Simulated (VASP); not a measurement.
A run of VASP 6.6.1:

INCAR

```
  PREC = Accurate
  ENCUT = 520
  EDIFF = 1E-6
  ISMEAR = -1
  SIGMA = 0.05
  LREAL = F
  LASPH = T
  NELM = 60
  ALGO = Normal
  ISIF = 2
  LWAVE = F
  LCHARG = F
  GGA = PE
  NBANDS = 19
```

The input KPOINTS:

```
regular mesh
0
Gamma
  18 18 10
```

The input POSCAR:

```
Zn
1.0
    2.4774243459      0.0000000000      0.0000000000
   -1.2387121729      2.1455124195      0.0000000000
    0.0000000000      0.0000000000      4.0750641890
Zn
2
Direct
    0.3333333333      0.6666666667      0.2500000000
    0.6666666667      0.3333333333      0.7500000000
```

Potentials or basis: VASP PAW PBE potentials, release 64 (Zn).

Command:

```sh
$ cat potpaw_PBE.64/Zn/POTCAR > POTCAR
$ mpirun -np 1 vasp_std > vasp.out
```

Hardware: 1 thread of Intel(R) Xeon(R) 6975P-C (Granite Rapids), on a shared host.

**Question.** Estimate the wall time of this run.

**Answer.** Run time: 28 s on 1 thread of Intel(R) Xeon(R) 6975P-C (Granite Rapids), with other jobs on the host, peak memory 0.18 GiB. Counts: scf iterations 11, k points 222.
